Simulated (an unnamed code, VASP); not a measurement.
# Two plane-wave programs on Ga2H3

Contents of INCAR:

```
PREC = Accurate
ENCUT = 600
EDIFF = 1E-7
ISMEAR = 0
SIGMA = 0.1
LREAL = False
LASPH = True
NELM = 80
ALGO = Normal
ISIF = 3
LWAVE = False
LCHARG = False
GGA = PE
IBRION = 2
NSW = 100
EDIFFG = -0.01
```

File KPOINTS:

```
regular mesh
0
Gamma
  10 10 10
```

The input POSCAR:

```
Ga2H3
1.0
    3.8116084428      0.0000000000      0.0000000000
    0.0000000000      3.8116084428      0.0000000000
    0.0000000000      0.0000000000      3.8116084428
Ga H
2 3
Direct
    0.0000000000      0.0000000000      0.0000000000
    0.5000000000      0.5000000000      0.5000000000
    0.5000000000      0.0000000000      0.0000000000
    0.0000000000      0.5000000000      0.0000000000
    0.0000000000      0.0000000000      0.5000000000
```

Input for the unnamed code:

```yaml
crystal:
  lattice:
    - [3.8116084428, 0.0, 0.0]
    - [0.0, 3.8116084428, 0.0]
    - [0.0, 0.0, 3.8116084428]
  atoms:
    - { symbol: Ga, position: [0.0, 0.0, 0.0] }
    - { symbol: Ga, position: [0.5, 0.5, 0.5] }
    - { symbol: H, position: [0.5, 0.0, 0.0] }
    - { symbol: H, position: [0.0, 0.5, 0.0] }
    - { symbol: H, position: [0.0, 0.0, 0.5] }
basis:
  ecutwfc: 420
kpoints:
  mp_grid: { grid: [10, 10, 10] }
hamiltonian:
  xc: pbe
scf:
  occupations: { method: gaussian, width: 0.1 }
output:
  forces: true
  stress: true
  eigenvalues: true
relax:
  adjacent_minimum: "off"
  f_tol: 0.01
  max_steps: 80
  cell: { stress_tol: 0.05 }
```

Alike in both runs: task relaxation of cell and atoms; functional PBE; k mesh 10 × 10 × 10; occupations gaussian, width 0.1 eV; no spin polarisation.

```csv
,VASP,unnamed code
version,VASP 6.6.1,unnamed code
potentials or method,"VASP PAW PBE potentials, release 64 (Ga_d, H)","scalar-relativistic, plane waves, PAW"
plane-wave cutoff (eV),600,420
valence electrons in the cell,29,29
```

The unnamed code gave:

| Item | Value |
| --- | --- |
| gap on the k mesh at the Fermi level, each at its own relaxed structure (eV) | none |
| relaxed volume (Å³/atom) | 11.04 |
| relaxed length of the cell vector where the two differ most in proportion (Å) | 3.807 |

Question: Estimate VASP's values.

Answer: gap on the k mesh at the Fermi level, each at its own relaxed structure (eV): none; relaxed volume (Å³/atom): 11.08; relaxed length of the cell vector where the two differ most in proportion (Å): 3.812.

A gap of «none» marks a metal or a gap that the smearing closes.

Noted on VASP's run: the relaxation stopped at its first step, so nothing moved; too few bands were computed for a metal, which touches its energy and stress.

Cost of the runs:

|  | unnamed code | VASP |
| --- | --- | --- |
| wall time | 11 s | not given |
| run on | 1 thread | 1 core |
| processor | Arm Neoverse V2 | Intel Xeon 6975P-C (Granite Rapids) |
| launch command | `dft run input.yaml --threads 1 --pin off --max-ram 2560MiB --backend cpu --events-out ev --progress --plain --runs-dir out` | `mpirun -np 1 vasp_std > vasp.out` |

Each time is that of a single run on a shared host, so it is rough. The unnamed code's time covers its whole relaxation, of 3 steps. The unnamed code was a development build. These times show the scale of the cost.
